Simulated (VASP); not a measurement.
Write the native input for VASP 6.6.1 that does the following.

* Task: single point
* Functional: PBE
* Potentials or basis: VASP PAW PBE potentials, release 64 (Co, Si, Ge_d)
* Cutoff: 520 eV
* k mesh: 12 × 12 × 10
* Occupations: gaussian, width 0.1 eV
* Spin: no spin polarisation
* Dipole correction: no
* Further INCAR settings: ALGO = Normal; EDIFF = 1e-06; NBANDS = 36

The structure of CoSiGe3 lies in POSCAR:

```
CoSiGe3
1.0
    5.3317275627      0.0000000000      0.0000000000
   -2.6658637814      4.6174115154      0.0000000000
    0.0000000000      0.0000000000      4.2789851936
Co Si Ge
1 1 3
Direct
    0.0000000000      0.0000000000      0.0000000000
    0.0000000000      0.0000000000      0.5000000000
    0.5000000000      0.0000000000      0.0000000000
    0.0000000000      0.5000000000      0.0000000000
    0.5000000000      0.5000000000      0.0000000000
```

The cell was built from a structure type or drawn by symmetry, and may not be a known phase.

One way to write it, as run:

INCAR

```
PREC     = Accurate       # precision mode
ENCUT    = 520            # plane-wave cutoff, eV
EDIFF    = 1E-6           # SCF threshold, eV
ISMEAR   = 0              # smearing method
SIGMA    = 0.1            # smearing width, eV
LREAL    = F              # projectors in reciprocal space
LASPH    = T              # aspherical terms in the spheres
NELM     = 80             # most SCF steps
ALGO     = Normal         # electronic algorithm
ISIF     = 2              # what is computed and relaxed
LWAVE    = F              # write WAVECAR
LCHARG   = T              # write CHGCAR
GGA      = PE             # functional
LELF     = T              # ELF
LVHAR    = T            
NBANDS   = 36             # bands
```

KPOINTS

```
regular mesh
0
Gamma
  12 12 10
```

Potentials or basis: VASP PAW PBE potentials, release 64 (Co, Si, Ge_d).

Launch:

```sh
$ cat potpaw_PBE.64/Co/POTCAR potpaw_PBE.64/Si/POTCAR potpaw_PBE.64/Ge_d/POTCAR > POTCAR
$ mpirun -np 1 vasp_std > vasp.out
```

Results of the run:

- Pressure: 0.1 GPa
- Band gap on the k mesh: zero (an odd number of electrons rules out a gap without spin polarisation)

Caveat: the run has no spin polarisation.

Run time: 9.2 min on 1 thread of Intel Xeon 8259CL (shared host), peak memory 0.49 GiB.
